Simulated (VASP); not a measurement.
Set up this calculation in VASP 6.6.1, as the native input.

- Task: single point
- Functional: PBE
- Potentials or basis: VASP PAW PBE potentials, release 64 (Hf_pv, Si, O)
- Cutoff: 600 eV
- k mesh: 2 × 2 × 2
- Occupations: gaussian, width 0.02 eV
- Spin: no spin polarisation
- Dipole correction: no
- Further INCAR settings: LREAL = Auto; ALGO = Normal; EDIFF = 1e-06; NBANDS = 138

The structure of HfSiO4 lies in POSCAR:

```
HfSiO4
1.0
   -6.6449050358      0.0000000000      0.0000000000
    0.0000000000      6.6449050358      0.0000000000
    3.3224525179     -3.3224525179     -9.0224221558
Hf Si O
6 6 24
Direct
    0.0000000000      0.0000000000      0.0000000000
    0.3333333333      0.3333333333      0.6666666667
    0.6666666667      0.6666666667      0.3333333333
    0.2500000000      0.7500000000      0.5000000000
    0.5833333333      0.0833333333      0.1666666667
    0.9166666667      0.4166666667      0.8333333333
    0.7500000000      0.2500000000      0.5000000000
    0.0833333333      0.5833333333      0.1666666667
    0.4166666667      0.9166666667      0.8333333333
    0.8333333333      0.8333333333      0.6666666667
    0.1666666667      0.1666666667      0.3333333333
    0.5000000000      0.5000000000      1.0000000000
    0.8936870261      0.7094779486      0.7873740523
    0.2270203595      0.0428112820      0.4540407189
    0.5603536928      0.3761446153      0.1207073856
    0.6261446153      0.3103536928      0.6207073856
    0.9594779486      0.6436870261      0.2873740523
    0.2928112820      0.9770203595      0.9540407189
    0.9945627703      0.3103536928      0.6207073856
    0.3278961036      0.6436870261      0.2873740523
    0.6612294370      0.9770203595      0.9540407189
    0.2270203595      0.4112294370      0.4540407189
    0.5603536928      0.7445627703      0.1207073856
    0.8936870261      0.0778961036      0.7873740523
    0.9571887180      0.7729796405      0.5459592811
    0.2905220514      0.1063129739      0.2126259477
    0.6238553847      0.4396463072      0.8792926144
    0.6896463072      0.3738553847      0.3792926144
    0.0229796405      0.7071887180      0.0459592811
    0.3563129739      0.0405220514      0.7126259477
    0.6896463072      0.0054372297      0.3792926144
    0.0229796405      0.3387705630      0.0459592811
    0.3563129739      0.6721038964      0.7126259477
    0.9221038964      0.1063129739      0.2126259477
    0.2554372297      0.4396463072      0.8792926144
    0.5887705630      0.7729796405      0.5459592811
```

These files were run (other wordings do the same):

INCAR

```
SYSTEM = HfSiO4
ALGO = Normal ; EDIFF = 1E-6
ENCUT = 600 ; GGA = PE
GGA_COMPAT = .FALSE. ; ISIF = 2
ISMEAR = 0 ; LASPH = .TRUE.
LCHARG = .TRUE. ; LELF = .TRUE.
LREAL = Auto ; LVHAR = .TRUE.
LWAVE = .FALSE. ; NBANDS = 138
NELM = 120 ; PREC = Accurate
SIGMA = 0.02
```

KPOINTS

```
k-points
0
G
  2 2 2
  0 0 0
```

Potentials or basis: VASP PAW PBE potentials, release 64 (Hf_pv, Si, O).

The run is started by

```sh
$ cat potpaw_PBE.64/Hf_pv/POTCAR potpaw_PBE.64/Si/POTCAR potpaw_PBE.64/O/POTCAR > POTCAR
$ mpirun -np 1 vasp_std > vasp.out
```

Results of the run:

| Property | Result |
| --- | --- |
| Pressure | -1.9 GPa |
| Largest force | 0.170 eV/Å |
| Band gap on the k mesh | 5.27 eV |

Caveat: the k points lie up to 0.50 Å⁻¹ apart; spin-orbit coupling is left out, which moves the levels of the heavy elements.

It took 15 min on 1 thread of Oxide Virtual Turin-like Processor (shared host), peak memory 0.6 GiB.
